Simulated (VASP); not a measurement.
# LiMg (P3m1) in VASP: further runs

Runs on LiMg. Level: LDA. Tasks: single point.

Program: VASP 6.6.1. These are calculated values, not measurements. Logs are shortened: lines on timing, memory, paths and dates and some standing lists are left out, and cuts for length are marked.

### Step 1. The cell of the first run

The structure is trigonal, space group P3m1 (No. 156). Conventional cell: a = 3.115 Å, b = 3.115 Å, c = 15.169 Å, α = 90.00°, β = 90.00°, γ = 120.00°. Within 4.0 Å of Li (site symmetry 3m) lie 9 Li at 3.05 to 3.11 Å and 3 Mg at 3.16 Å. Li (site symmetry 3m) has 9 Li at 3.05 to 3.11 Å and 3 Mg at 3.09 Å within 4.0 Å. Li (site symmetry 3m) has 6 Mg at 3.06 to 3.08 Å and 6 Li at 3.11 Å within 4.0 Å. Mg (site symmetry 3m) has 6 Li at 3.08 to 3.16 Å and 6 Mg at 3.11 Å within 4.1 Å. Mg (site symmetry 3m) has 3 Li at 3.09 Å and 9 Mg at 3.11 to 3.17 Å within 4.1 Å. Mg (site symmetry 3m) has 3 Li at 3.06 Å and 9 Mg at 3.11 to 3.17 Å within 4.0 Å.

### Step 2. Single point, LDA

File INCAR:

```
SYSTEM = LiMg
  PREC = Accurate
  ENCUT = 750
  EDIFF = 1E-6
  ISMEAR = 1
  SIGMA = 0.15
  LREAL = .FALSE.
  LASPH = .TRUE.
  NELM = 120
  ALGO = Normal
  ISIF = 2
  LWAVE = .FALSE.
  LCHARG = .FALSE.
  GGA = CA
  NBANDS = 16
  GGA_COMPAT = .FALSE.
```

File KPOINTS:

```
Automatic mesh
0
G
  8 8 2
  0 0 0
```

File POSCAR:

```
LiMg
1.0
    3.1147480000      0.0000000000      0.0000000000
   -1.5573740000      2.6974510000      0.0000000000
    0.0000000000      0.0000000000     15.1688280000
Li Mg
3 3
Direct
    0.3333333333      0.6666666667      0.8306260000
    0.0000000000      0.0000000000      0.6681340000
    0.3333333333      0.6666666667      0.1667760000
    0.0000000000      0.0000000000      0.0015730000
    0.3333333333      0.6666666667      0.5025340000
    0.0000000000      0.0000000000      0.3303550000
```

Potentials or basis: VASP PAW LDA potentials, release 64 (Li_sv, Mg).

Started as:

```
cat potpaw_LDA.64/Li_sv/POTCAR potpaw_LDA.64/Mg/POTCAR > POTCAR
mpirun -np 1 vasp_std > vasp.out
```

OUTCAR:

```text
SYSTEM = LiMg
   PREC = Accurate
   ENCUT = 750
   EDIFF = 1E-6
   ISMEAR = 1
   LREAL = .FALSE.
   LASPH = .TRUE.
   NELM = 120
   ISIF = 2
   GGA = CA

 ion  position               nearest neighbor table
   1  0.333  0.667  0.831-
   2  0.000  0.000  0.668-   5 3.09   5 3.09   5 3.09
   3  0.333  0.667  0.167-   6 3.06   6 3.06   6 3.06   4 3.08   4 3.08   4 3.08
   4  0.000  0.000  0.002-   3 3.08   3 3.08   3 3.08
   5  0.333  0.667  0.503-   2 3.09   2 3.09   2 3.09   6 3.17   6 3.17   6 3.17
   6  0.000  0.000  0.330-   3 3.06   3 3.06   3 3.06   5 3.17   5 3.17   5 3.17

  LATTYP: Found a hexagonal cell.
 ALAT       =     3.1147480000
 C/A-ratio  =     4.8700016823

  Lattice vectors:

 A1 = (   3.1147480000,   0.0000000000,   0.0000000000)
 A2 = (  -1.5573740000,   2.6974510000,   0.0000000000)
 A3 = (   0.0000000000,   0.0000000000,  15.1688280000)

Analysis of symmetry for initial positions (statically):
=====================================================================
 Subroutine PRICEL returns:
 Original cell was already a primitive cell.

 Routine SETGRP: Setting up the symmetry group for a
 hexagonal supercell.

 Subroutine GETGRP returns: Found  6 space group operations
 (whereof  6 operations were pure point group operations)
 out of a pool of 24 trial point group operations.

The static configuration has the point symmetry C_3v.

Analysis of symmetry for dynamics (positions and initial velocities):
=====================================================================
 Subroutine PRICEL returns:
 Original cell was already a primitive cell.

 Routine SETGRP: Setting up the symmetry group for a
 hexagonal supercell.

 Subroutine GETGRP returns: Found  6 space group operations
 (whereof  6 operations were pure point group operations)
 out of a pool of 24 trial point group operations.

The dynamic configuration has the point symmetry C_3v.

 Subroutine INISYM returns: Found  6 space group operations
 (whereof  6 operations are pure point group operations),
 and found     1 'primitive' translations

----------------------------------------------------------------------------------------

                                     Primitive cell

  volume of cell :     127.4467

  direct lattice vectors                    reciprocal lattice vectors
     3.114748000  0.000000000  0.000000000     0.321053260  0.185360179  0.000000000
    -1.557374000  2.697451000  0.000000000     0.000000000  0.370720358  0.000000000
[... 94 lines left out ...]
   ISIF   =      2    stress and relaxation
   ISYM   =      2    0-nonsym 1-usesym 2-fastsym
   POTIM  = 0.5000    time-step for ionic-motion
   TEBEG  =    0.0;   TEEND  =   0.0 temperature during run
   PSTRESS=    0.0 pullay stress
   NELECT =      15.0000    total number of electrons
   NUPDOWN=      -1.0000    fix difference up-down
   EMIN   =  10.00;   EMAX   =-10.00  energy-range for DOS
   EFERMI =   0.00;   METHOD = LEGACY
   ISMEAR =     1;   SIGMA  =   0.15  broadening in eV -4-tet -1-fermi 0-gaus
   EFERMI_NEDOS =   21; number of points for ismear=-14 and -15
   IALGO  =     38    algorithm
   IMIX   =      4    mixing-type and parameters
     AMIX     =   0.40;   BMIX     =  1.00
     AMIX_MAG =   1.60;   BMIX_MAG =  1.00
  volume/ion in A,a.u.               =      21.24       143.34
  Fermi-wavevector in a.u.,A,eV,Ry     =   0.802286  1.516100  8.757559  0.643662
  Thomas-Fermi vector in A             =   1.909934
   LORBIT       =      0    0 simple, 1 ext, 2 COOP (PROOUT), +10 PAW based schemes
   GGA     = CA    functional components
   LHFCALC =     F    Hartree Fock is set to
   AEXX    =    0.0000 exact exchange contribution
   IVDW    =     0    specifies the selected vdW correction
   LEPSILON=     F    determine dielectric tensor
   LRPA    =     F    only Hartree local field effects (RPA)
 non-spin polarized calculation
 Methfessel and Paxton  Order N= 1 SIGMA  =   0.15
  energy-cutoff  :      750.00
  volume of cell :      127.45
 maximum number of plane-waves:      5982
 NGX is ok and might be reduce to    28
   NGX = 13   NGY = 13   NGZ = 67

 number of electron      14.9999998 magnetization

 Free energy of the ion-electron system (eV)
  ---------------------------------------------------
  ext. energy  EPLUGINS =         0.00000000
  ---------------------------------------------------
  free energy    TOTEN  =       -11.68937651 eV

  energy without entropy =      -11.68920311  energy(sigma->0) =      -11.68931871

 E-fermi :   1.6297     XC(G=0):  -8.0144

 val. band max:        1.6114222980   @ k =   0.3750   0.1250   0.0000
 cond. band min:       1.6431413642   @ k =   0.5000   0.0000   0.5000
 fundamental gap:      0.0317190663
 Fermi energy:         1.6296531704

 k-point     1 :       0.0000    0.0000    0.0000
  band No.  band energies     occupation
      1     -44.0373      2.00000
      2     -43.9412      2.00000
      3     -43.9283      2.00000
      4      -4.7106      2.00000
      5      -3.9806      2.00000
      6      -2.9144      2.00000
[... 357 lines left out ...]
      3     -43.9161      2.00000
      4       1.0419      2.00000
      5       1.1874      2.00025
      6       1.4968      2.01766
[... 8 lines left out ...]
     15       5.1901      0.00000
     16       5.3805      0.00000

------------------------ aborting loop because EDIFF is reached ----------------------------------------

  FORCE on cell =-STRESS in cart. coord.  units (eV):
  Direction    XX          YY          ZZ          XY          YZ          ZX
  --------------------------------------------------------------------------------------
  -------------------------------------------------------------------------------------
  Total       -0.9235865     -0.9235866     -1.8124166      0.0000000      0.0000000      0.0000000
  in kB      -11.6107334    -11.6107343    -22.7845312      0.0000000      0.0000000      0.0000000
  external PRESSURE =     -15.3353330 kB  Pullay stress =       0.0000000 kB

 VOLUME and BASIS-vectors are now :
 -----------------------------------------------------------------------------
  energy-cutoff  :      750.00
  volume of cell :      127.45
      direct lattice vectors                 reciprocal lattice vectors
     3.114748000  0.000000000  0.000000000     0.321053260  0.185360179  0.000000000
    -1.557374000  2.697451000  0.000000000     0.000000000  0.370720358  0.000000000
     0.000000000  0.000000000 15.168828000     0.000000000  0.000000000  0.065924671

 POSITION                                       TOTAL-FORCE (eV/Angst)
 -----------------------------------------------------------------------------------
     -0.00000      1.79830     12.59962         0.000000      0.000000      0.072778
      0.00000      0.00000     10.13481        -0.000000     -0.000000     -0.086519
     -0.00000      1.79830      2.52980        -0.000000      0.000000      0.037583
      0.00000      0.00000      0.02386        -0.000000      0.000000     -0.054661
     -0.00000      1.79830      7.62285        -0.000000      0.000000     -0.012037
      0.00000      0.00000      5.01110        -0.000000      0.000000      0.042856
 -----------------------------------------------------------------------------------
    total drift:                                0.000001     -0.000000      0.000222

  FREE ENERGIE OF THE ION-ELECTRON SYSTEM (eV)
  ---------------------------------------------------
  free  energy   TOTEN  =       -11.6893765140 eV

  energy  without entropy=      -11.6892031146  energy(sigma->0) =      -11.68931871
```

OSZICAR:

```text
N       E                     dE             d eps       ncg     rms          rms(c)
DAV:   1     0.524430976066E+02    0.52443E+02   -0.69184E+03   640   0.101E+03
DAV:   2    -0.832216165412E+00   -0.53275E+02   -0.50769E+02   760   0.221E+02
DAV:   3    -0.118857200283E+02   -0.11054E+02   -0.10934E+02  1232   0.431E+01
DAV:   4    -0.122302653772E+02   -0.34455E+00   -0.34430E+00   832   0.144E+01
DAV:   5    -0.122498626031E+02   -0.19597E-01   -0.19595E-01  1096   0.236E+00    0.195E+00
DAV:   6    -0.120324277371E+02    0.21743E+00   -0.49923E+00   824   0.473E+00    0.150E+00
DAV:   7    -0.117132308384E+02    0.31920E+00   -0.11589E+00   912   0.244E+00    0.729E-01
DAV:   8    -0.116994427024E+02    0.13788E-01   -0.85311E-02   864   0.774E-01    0.438E-01
DAV:   9    -0.116940802752E+02    0.53624E-02   -0.29584E-02   896   0.431E-01    0.313E-01
DAV:  10    -0.116897334823E+02    0.43468E-02   -0.93015E-03   888   0.281E-01    0.554E-02
DAV:  11    -0.116894568825E+02    0.27660E-03   -0.29761E-03   848   0.137E-01    0.280E-02
DAV:  12    -0.116893838970E+02    0.72985E-04   -0.58272E-04   856   0.546E-02    0.936E-03
DAV:  13    -0.116893841200E+02   -0.22295E-06   -0.12755E-04   872   0.234E-02    0.719E-03
DAV:  14    -0.116893764943E+02    0.76256E-05   -0.36818E-05   864   0.119E-02    0.756E-04
DAV:  15    -0.116893765140E+02   -0.19701E-07   -0.73126E-07   672   0.366E-03
   1 F= -.11689377E+02 E0= -.11689319E+02  d E =-.173399E-03
```

Wall time 80 s (1 thread of Intel Xeon (Emerald Rapids), shared host); peak memory 0.28 GiB.

Results:

- Free energy: -11.6894 eV
- Pressure: -1.5 GPa
- Largest force: 0.087 eV/Å
- Band gap on the k mesh: zero (an odd number of electrons rules out a gap without spin polarisation)

Forces in eV/Å, atoms in the order of the input:
```
Li   0.000  0.000  0.073
Li   0.000  0.000 -0.087
Li   0.000  0.000  0.038
Mg   0.000  0.000 -0.055
Mg   0.000  0.000 -0.012
Mg   0.000  0.000  0.043
```

### Step 3. Single point, LDA

File INCAR:

```
ALGO = Normal
EDIFF = 1E-6
ENCUT = 750
GGA = CA
GGA_COMPAT = F
ISIF = 2
ISMEAR = 1
LASPH = T
LCHARG = F
LREAL = F
LWAVE = F
NBANDS = 16
NELM = 120
PREC = Accurate
SIGMA = 0.15
```

File KPOINTS:

```
k-points
0
Gamma
  5 5 1
```

POSCAR is that of step 2.

Potentials or basis: VASP PAW LDA potentials, release 64 (Li_sv, Mg).

Started as:

```
cat potpaw_LDA.64/Li_sv/POTCAR potpaw_LDA.64/Mg/POTCAR > POTCAR
mpirun -np 1 vasp_std > vasp.out
```

OUTCAR:

```text
EDIFF = 1E-6
   ENCUT = 750
   GGA = CA
   ISIF = 2
   ISMEAR = 1
   LASPH = T
   LREAL = F
   NELM = 120
   PREC = Accurate

 ion  position               nearest neighbor table
   1  0.333  0.667  0.831-
   2  0.000  0.000  0.668-   5 3.09   5 3.09   5 3.09
   3  0.333  0.667  0.167-   6 3.06   6 3.06   6 3.06   4 3.08   4 3.08   4 3.08
   4  0.000  0.000  0.002-   3 3.08   3 3.08   3 3.08
   5  0.333  0.667  0.503-   2 3.09   2 3.09   2 3.09   6 3.17   6 3.17   6 3.17
[... 282 lines left out ...]
  -------------------------------------------------------------------------------------
  Total       -0.4746712     -0.4746712     -2.3797388      0.0000000      0.0000000     -0.0000000
  in kB       -5.9672596     -5.9672600    -29.9165398      0.0000000      0.0000000     -0.0000000
  external PRESSURE =     -13.9503531 kB  Pullay stress =       0.0000000 kB

 VOLUME and BASIS-vectors are now :
 -----------------------------------------------------------------------------
  energy-cutoff  :      750.00
  volume of cell :      127.45
      direct lattice vectors                 reciprocal lattice vectors
     3.114748000  0.000000000  0.000000000     0.321053260  0.185360179  0.000000000
    -1.557374000  2.697451000  0.000000000     0.000000000  0.370720358  0.000000000
     0.000000000  0.000000000 15.168828000     0.000000000  0.000000000  0.065924671

 POSITION                                       TOTAL-FORCE (eV/Angst)
 -----------------------------------------------------------------------------------
     -0.00000      1.79830     12.59962         0.000000      0.000000      0.035710
      0.00000      0.00000     10.13481        -0.000000     -0.000000      0.080890
     -0.00000      1.79830      2.52980        -0.000000      0.000000     -0.100733
      0.00000      0.00000      0.02386        -0.000000     -0.000000      0.039531
     -0.00000      1.79830      7.62285        -0.000000     -0.000000     -0.275729
      0.00000      0.00000      5.01110        -0.000000     -0.000000      0.220331
 -----------------------------------------------------------------------------------
    total drift:                                0.000001     -0.000000      0.000466

  FREE ENERGIE OF THE ION-ELECTRON SYSTEM (eV)
  ---------------------------------------------------
  free  energy   TOTEN  =       -11.4652804425 eV

  energy  without entropy=      -11.4495912005  energy(sigma->0) =      -11.46005070
```

Wall time 36 s (1 thread of Intel Xeon 8481C, shared host); peak memory 0.24 GiB.

Results:

```yaml
Free_energy: -11.4653 eV
Pressure: -1.4 GPa
Largest_force: 0.276 eV/Å
Band_gap_on_the_k_mesh: zero (an odd number of electrons rules out a gap without spin polarisation)
```

Forces on the atoms (eV/Å):
```
Li   0.000  0.000  0.036
Li   0.000  0.000  0.081
Li   0.000  0.000 -0.101
Mg   0.000  0.000  0.040
Mg   0.000  0.000 -0.276
Mg   0.000  0.000  0.220
```

Stress tensor (GPa, compression positive):
```
-0.60  0.00  0.00
 0.00 -0.60  0.00
 0.00  0.00 -2.99
```

Caveat: the k points lie up to 0.47 Å⁻¹ apart, too coarse for converged energies and pressures of a metal.

The gap in the log of VASP goes by the Fermi energy; the results here count the filled bands.